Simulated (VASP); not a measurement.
Wanted: the native input for a VASP 6.6.1 run.

* Task: single point
* Functional: PBE
* Dispersion: D3(BJ)
* Potentials or basis: VASP PAW PBE potentials, release 64 (Al, N)
* Cutoff: 520 eV
* k mesh: 9 × 9 × 1
* Occupations: gaussian, width 0.05 eV
* Spin: no spin polarisation
* Dipole correction: yes
* Further INCAR settings: ALGO = Normal; EDIFF = 1e-06; NBANDS = 16; NELMDL = -8

The structure of AlN lies in POSCAR:

```
AlN
1.0
    3.1214342214      0.0000000000      0.0000000000
   -1.5607171107      2.7032413320      0.0000000000
    0.0000000000      0.0000000000     17.5000000000
Al N
2 2
Direct
    0.3333333333      0.6666666667      0.2571428571
    0.8333333333      0.6666666667      0.4571428571
    0.6666666667      0.3333333333      0.2571428571
    1.1666666667      0.3333333333      0.4571428571
```

This cell differs from its parent crystal: layers slid over each other.

These files were run (other wordings do the same):

INCAR

```
PREC = Accurate ; ENCUT = 520
EDIFF = 1E-6 ; ISMEAR = 0
SIGMA = 0.05 ; LREAL = False
LASPH = True ; NELM = 120
ALGO = Normal ; ISIF = 2
LWAVE = False ; LCHARG = False
LDIPOL = True ; IDIPOL = 3
DIPOL = 0.5 0.5 0.357 ; GGA = PE
IVDW = 12 ; NBANDS = 16
GGA_COMPAT = False ; NELMDL = -8
```

KPOINTS

```
regular mesh
0
Gamma
  9 9 1
```

Potentials or basis: VASP PAW PBE potentials, release 64 (Al, N).

Command:

```console
$ cat potpaw_PBE.64/Al/POTCAR potpaw_PBE.64/N/POTCAR > POTCAR
$ mpirun -np 1 vasp_std > vasp.out
```

Results of the run:

```
Largest force              : 0.205 eV/Å
Band gap on the k mesh     : 2.50 eV (least direct gap 3.28 eV)
Dispersion energy per atom : -0.135 eV
```

Caveat: the cell differs from its parent crystal (layers slid over each other).

Run time: 2.6 min on 1 thread of Intel Xeon 8481C, with other jobs on the host, peak memory 0.28 GiB.
